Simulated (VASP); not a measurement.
# TiO (Pm-3m) in VASP: further runs

The runs below take TiO through single point, with PBEsol.

Everything below comes from runs of VASP 6.6.1. Logs are shortened: lines on timing, memory, paths and dates and some standing lists are left out, and cuts for length are marked.

## 1. The cell of the first run

Symmetry: Pm-3m, No. 221, cubic system. Conventional cell: a = 4.045 Å, b = 4.045 Å, c = 4.045 Å, α = 90.00°, β = 90.00°, γ = 90.00°. Ti (site symmetry 4/mmm) has 4 O at 2.02 Å within 2.7 Å. O (site symmetry 4/mmm) has 4 Ti at 2.02 Å within 2.7 Å.

## 2. Single point, PBEsol

INCAR

```
SYSTEM = TiO
ALGO = Normal ; EDIFF = 1E-6
ENCUT = 600 ; GGA = PS
GGA_COMPAT = .FALSE. ; ISIF = 2
ISMEAR = 0 ; LASPH = .TRUE.
LCHARG = .TRUE. ; LELF = .TRUE.
LREAL = .FALSE. ; LVHAR = .TRUE.
LWAVE = .FALSE. ; NBANDS = 36
NELM = 120 ; PREC = Accurate
SIGMA = 0.02
```

KPOINTS

```
k-points
0
G
  8 8 8
  0 0 0
```

POSCAR

```
TiO
1.0
    4.0453857028      0.0000000000      0.0000000000
    0.0000000000      4.0453857028      0.0000000000
    0.0000000000      0.0000000000      4.0453857028
Ti O
3 3
Direct
    0.5000000000      0.0000000000      0.5000000000
    0.0000000000      0.5000000000      0.5000000000
    0.5000000000      0.5000000000      0.0000000000
    0.0000000000      0.0000000000      0.5000000000
    0.5000000000      0.0000000000      0.0000000000
    0.0000000000      0.5000000000      0.0000000000
```

Potentials or basis: VASP PAW PBE potentials, release 64 (Ti_sv, O).

On the command line:

```console
cat potpaw_PBE.64/Ti_sv/POTCAR potpaw_PBE.64/O/POTCAR > POTCAR
mpirun -np 1 vasp_std > vasp.out
```

OUTCAR:

```text
SYSTEM = TiO
   EDIFF = 1E-6
   ENCUT = 600
   GGA = PS
   ISIF = 2
   ISMEAR = 0
   LASPH = .TRUE.
   LREAL = .FALSE.
   NELM = 120
   PREC = Accurate

 ion  position               nearest neighbor table
   1  0.500  0.000  0.500-   4 2.02   5 2.02   5 2.02   4 2.02   3 2.86   2 2.86   2 2.86   3 2.86
                             3 2.86   2 2.86   3 2.86   2 2.86
   2  0.000  0.500  0.500-   4 2.02   6 2.02   6 2.02   4 2.02   3 2.86   1 2.86   1 2.86   3 2.86
                             1 2.86   3 2.86   3 2.86   1 2.86
   3  0.500  0.500  0.000-   5 2.02   6 2.02   5 2.02   6 2.02   1 2.86   2 2.86   1 2.86   1 2.86
                             1 2.86   2 2.86   2 2.86   2 2.86
   4  0.000  0.000  0.500-   1 2.02   2 2.02   2 2.02   1 2.02
   5  0.500  0.000  0.000-   1 2.02   3 2.02   1 2.02   3 2.02
   6  0.000  0.500  0.000-   2 2.02   3 2.02   2 2.02   3 2.02

  LATTYP: Found a simple cubic cell.
 ALAT       =     4.0453857028

  Lattice vectors:

 A1 = (   4.0453857028,   0.0000000000,   0.0000000000)
 A2 = (   0.0000000000,   4.0453857028,   0.0000000000)
 A3 = (   0.0000000000,   0.0000000000,   4.0453857028)

Analysis of symmetry for initial positions (statically):
=====================================================================
 Subroutine PRICEL returns:
 Original cell was already a primitive cell.

 Routine SETGRP: Setting up the symmetry group for a
 simple cubic supercell.

 Subroutine GETGRP returns: Found 48 space group operations
 (whereof 48 operations were pure point group operations)
 out of a pool of 48 trial point group operations.

The static configuration has the point symmetry O_h .

Analysis of symmetry for dynamics (positions and initial velocities):
=====================================================================
 Subroutine PRICEL returns:
 Original cell was already a primitive cell.

 Routine SETGRP: Setting up the symmetry group for a
 simple cubic supercell.

 Subroutine GETGRP returns: Found 48 space group operations
 (whereof 48 operations were pure point group operations)
 out of a pool of 48 trial point group operations.

The dynamic configuration has the point symmetry O_h .

 Subroutine INISYM returns: Found 48 space group operations
 (whereof 48 operations are pure point group operations),
 and found     1 'primitive' translations

----------------------------------------------------------------------------------------

                                     Primitive cell
[... 97 lines left out ...]
   ENCUT  =  600.0 eV  44.10 Ry    6.64 a.u.   8.08  8.08  8.08*2*pi/ulx,y,z
   NELM   =    120;   NELMIN=  2; NELMDL= -5     # of ELM steps
   EDIFF  = 0.1E-05   stopping-criterion for ELM
   LREAL  =      F    real-space projection
   EDIFFG = 0.1E-04   stopping-criterion for IOM
   NSW    =      0    number of steps for IOM
   IBRION =     -1    ionic relax: 0-MD 1-quasi-New 2-CG
   NFREE  =      0    steps in history (QN), initial steepest desc. (CG)
   ISIF   =      2    stress and relaxation
   ISYM   =      2    0-nonsym 1-usesym 2-fastsym
   POTIM  = 0.5000    time-step for ionic-motion
   TEBEG  =    0.0;   TEEND  =   0.0 temperature during run
   PSTRESS=    0.0 pullay stress
   NELECT =      54.0000    total number of electrons
   NUPDOWN=      -1.0000    fix difference up-down
   EMIN   =  10.00;   EMAX   =-10.00  energy-range for DOS
   EFERMI =   0.00;   METHOD = LEGACY
   ISMEAR =     0;   SIGMA  =   0.02  broadening in eV -4-tet -1-fermi 0-gaus
   EFERMI_NEDOS =   21; number of points for ismear=-14 and -15
   IALGO  =     38    algorithm
   IMIX   =      4    mixing-type and parameters
     AMIX     =   0.40;   BMIX     =  1.00
     AMIX_MAG =   1.60;   BMIX_MAG =  1.00
  volume/ion in A,a.u.               =      11.03        74.46
  Fermi-wavevector in a.u.,A,eV,Ry     =   1.529606  2.890536 31.833462  2.339693
  Thomas-Fermi vector in A             =   2.637203
   LORBIT       =      0    0 simple, 1 ext, 2 COOP (PROOUT), +10 PAW based schemes
   GGA     = PS    functional components
   LHFCALC =     F    Hartree Fock is set to
   AEXX    =    0.0000 exact exchange contribution
   IVDW    =     0    specifies the selected vdW correction
   LEPSILON=     F    determine dielectric tensor
   LRPA    =     F    only Hartree local field effects (RPA)
 non-spin polarized calculation
 Gauss-broadening in eV      SIGMA  =   0.02
  energy-cutoff  :      600.00
  volume of cell :       66.20
 maximum number of plane-waves:      2272
   NGX = 17   NGY = 17   NGZ = 17

 number of electron      54.0000031 magnetization

 Free energy of the ion-electron system (eV)
  ---------------------------------------------------
  ext. energy  EPLUGINS =         0.00000000
  ---------------------------------------------------
  free energy    TOTEN  =       -55.99084026 eV

  energy without entropy =      -55.98960388  energy(sigma->0) =      -55.99022207

 E-fermi :   8.2870     XC(G=0): -12.2081

 val. band max:        8.2868508255   @ k =   0.3750   0.2500   0.2500
 cond. band min:       8.2990838638   @ k =   0.3750   0.1250   0.0000
 fundamental gap:      0.0122330382
 Fermi energy:         8.2869798669

 k-point     1 :       0.0000    0.0000    0.0000
  band No.  band energies     occupation
      1     -48.6835      2.00000
      2     -48.5224      2.00000
      3     -48.5224      2.00000
      4     -25.3067      2.00000
      5     -25.3067      2.00000
      6     -25.3067      2.00000
[... 925 lines left out ...]
     35      11.6213      0.00000
     36      11.6486      0.00000

 [... further k-points ...]
[... 5 lines left out ...]
  --------------------------------------------------------------------------------------
  -------------------------------------------------------------------------------------
  Total       -0.6482564     -0.6482564     -0.6482564     -0.0000000      0.0000000     -0.0000000
  in kB      -15.6883622    -15.6883622    -15.6883622     -0.0000000      0.0000000     -0.0000000
  external PRESSURE =     -15.6883622 kB  Pullay stress =       0.0000000 kB

 VOLUME and BASIS-vectors are now :
 -----------------------------------------------------------------------------
  energy-cutoff  :      600.00
  volume of cell :       66.20
      direct lattice vectors                 reciprocal lattice vectors
     4.045385703  0.000000000  0.000000000     0.247195218  0.000000000  0.000000000
     0.000000000  4.045385703  0.000000000     0.000000000  0.247195218  0.000000000
     0.000000000  0.000000000  4.045385703     0.000000000  0.000000000  0.247195218

 POSITION                                       TOTAL-FORCE (eV/Angst)
 -----------------------------------------------------------------------------------
      2.02269      0.00000      2.02269         0.000000      0.000000      0.000000
      0.00000      2.02269      2.02269         0.000000      0.000000      0.000000
      2.02269      2.02269      0.00000         0.000000      0.000000      0.000000
      0.00000      0.00000      2.02269         0.000000      0.000000      0.000000
      2.02269      0.00000      0.00000         0.000000      0.000000      0.000000
      0.00000      2.02269      0.00000         0.000000      0.000000      0.000000
 -----------------------------------------------------------------------------------
    total drift:                                0.000000     -0.000000     -0.000000

  FREE ENERGIE OF THE ION-ELECTRON SYSTEM (eV)
  ---------------------------------------------------
  free  energy   TOTEN  =       -55.9908402577 eV

  energy  without entropy=      -55.9896038753  energy(sigma->0) =      -55.99022207
```

It took 1.8 min on 1 thread of Intel Xeon 8259CL, shared host; peak memory 0.22 GiB.

Results:

| Item | Value |
| --- | --- |
| Free energy | -55.9908 eV |
| Pressure | -1.6 GPa |
| Band gap on the k mesh | zero (bands 27 and 28 overlap by 1.98 eV) |

Caveat: the PAW data sets were made with another functional, which shifts forces and pressure a little; semilocal functionals often make such compounds metallic where correlation or magnetic order opens a gap, which also shifts bond lengths.

## 3. Single point, PBEsol

This run uses another cell than the first one, of 11.38 Å³/atom.

INCAR

```
ALGO = Normal
EDIFF = 1E-6
ENCUT = 600
GGA = PS
GGA_COMPAT = F
ISIF = 2
ISMEAR = 0
LASPH = T
LCHARG = F
LREAL = F
LWAVE = F
NBANDS = 36
NELM = 120
PREC = Accurate
SIGMA = 0.02
```

KPOINTS

```
k-points
0
Gamma
  8 8 8
```

POSCAR: that of step 2 with these lines changed.

```diff
@@ -2,5 +2,5 @@
 1.0
-    4.0453857028      0.0000000000      0.0000000000
-    0.0000000000      4.0453857028      0.0000000000
-    0.0000000000      0.0000000000      4.0453857028
+    4.0866680000      0.0000000000      0.0000000000
+    0.0000000000      4.0866680000      0.0000000000
+    0.0000000000      0.0000000000      4.0866680000
 Ti O
```

Potentials or basis: VASP PAW PBE potentials, release 64 (Ti_sv, O).

On the command line:

```console
cat potpaw_PBE.64/Ti_sv/POTCAR potpaw_PBE.64/O/POTCAR > POTCAR
mpirun -np 1 vasp_std > vasp.out
```

Run time: 2.5 min. Hardware: 1 thread of Intel Xeon 8259CL, shared host; peak memory 0.25 GiB.

Results (log left out):

- Free energy: -55.9335 eV
- Pressure: -7.8 GPa
- Band gap on the k mesh: zero (bands 27 and 28 overlap by 1.89 eV)

Levels at points of the mesh, in eV from the Fermi level:
```
           k point  band 25  band 26  band 27  band 28  band 29  band 30  band 31  band 32
(0.00, 0.00, 0.00)    -2.97    -1.52    -1.52    -1.52     1.28     1.28     1.28     2.06
(0.50, 0.00, 0.00)    -2.61    -1.13     0.37     0.37     0.71     1.28     1.52     1.52
(0.50, 0.50, 0.00)    -1.34    -0.78    -0.03    -0.03     1.84     1.88     1.94     1.94
(0.50, 0.50, 0.50)    -0.66    -0.66    -0.66     0.48     2.58     2.58     2.58     2.70
```

Caveat: the cell stands under tension; the PAW data sets were made with another functional, which shifts forces and pressure a little; semilocal functionals often make such compounds metallic where correlation or magnetic order opens a gap, which also shifts bond lengths.
